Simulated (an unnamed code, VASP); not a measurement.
## Two plane-wave programs on Nb2SiO3

```
CELL_PARAMETERS angstrom
5.35828 0.00000 0.00260
0.00000 5.33459 0.00000
-0.66087 0.00000 5.27246
ATOMIC_POSITIONS crystal
Nb 0.33493 0.08011 0.71157
Nb 0.73815 0.71014 0.80656
Nb 0.33493 0.91989 0.21157
Nb 0.73815 0.28986 0.30656
Si 0.28141 0.54865 0.54836
Si 0.28141 0.45135 0.04836
O 0.06404 0.90299 0.87324
O 0.94053 0.54204 0.53566
O 0.06404 0.09701 0.37324
O 0.94053 0.45796 0.03566
O 0.64094 0.99252 0.52461
O 0.64094 0.00748 0.02461
```

Alike in both runs: functional PBE; k mesh 6 × 6 × 6; occupations gaussian, width 0.1 eV; no spin polarisation.

The unnamed code relaxed the structure, and its values are those at the end. VASP's run is a single point on that final structure, the one shown.

```csv
,VASP,unnamed code
version,VASP 6.6.1,unnamed code
potentials or method,"VASP PAW PBE potentials, release 64 (Nb_sv, Si, O)","scalar-relativistic, plane waves, PAW"
plane-wave cutoff (eV),520,420
valence electrons in the cell,96,96
```

```tsv
	VASP	unnamed code	unnamed code less VASP
gap on the k mesh at the Fermi level (eV)	none	none	-
pressure (GPa)	-0.3	0.0	+0.28
rms of the force components (eV/Å)	0.012	0.002	-0.0096
```

A gap of «none» marks a metal or a gap that the smearing closes.

Run times:

- unnamed code: 158 s of wall time on 1 thread of an AMD EPYC 9R45 (Zen 5), started by `dft run input.yaml --threads 1 --pin off --max-ram 2560MiB --backend cpu --events-out ev --progress --plain --runs-dir out`.

Each run was timed once on a host shared with other jobs, which can slow it. The unnamed code's time covers its whole relaxation, of 5 steps. The unnamed code was a development build. These times show the scale of the cost.
